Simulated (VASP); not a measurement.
**Be: vibrations by perturbation theory with PBEsol**

Be:

```xyz
2
Lattice="2.2853 0.0000 0.0000 -1.1426 1.9791 0.0000 0.0000 0.0000 3.5842" Properties=species:S:1:pos:R:3 pbc="T T T"
Be    1.1427    0.6597    2.6882
Be    0.0000    1.3194    0.8961
```

```
Program                : VASP 6.6.1
Task                   : vibrations by perturbation theory
Functional             : PBEsol
Potentials or basis    : VASP PAW PBE potentials, release 64 (Be)
Cutoff                 : 520 eV
k mesh                 : 12 × 12 × 6
Occupations            : fermi-dirac, width 0.05 eV
Spin                   : no spin polarisation
Dipole correction      : no
Further INCAR settings : ALGO = Normal; EDIFF = 1e-08; IBRION = 8; NSW = 1
```

| Quantity | Value |
| --- | --- |
| Highest phonon frequency at Γ | 659 cm⁻¹ |

Phonon frequencies in cm⁻¹ (negative: imaginary):
| q point | frequencies |
| --- | --- |
| (0.000, 0.000, 0.000) | 0 0 0 459 459 659 |

It took 22 s on 1 thread of AMD EPYC 9R45 96-Core Processor (Zen 5) (shared host), peak memory 0.14 GiB.

Caveat: the cell stands under pressure or tension, which shifts response properties.
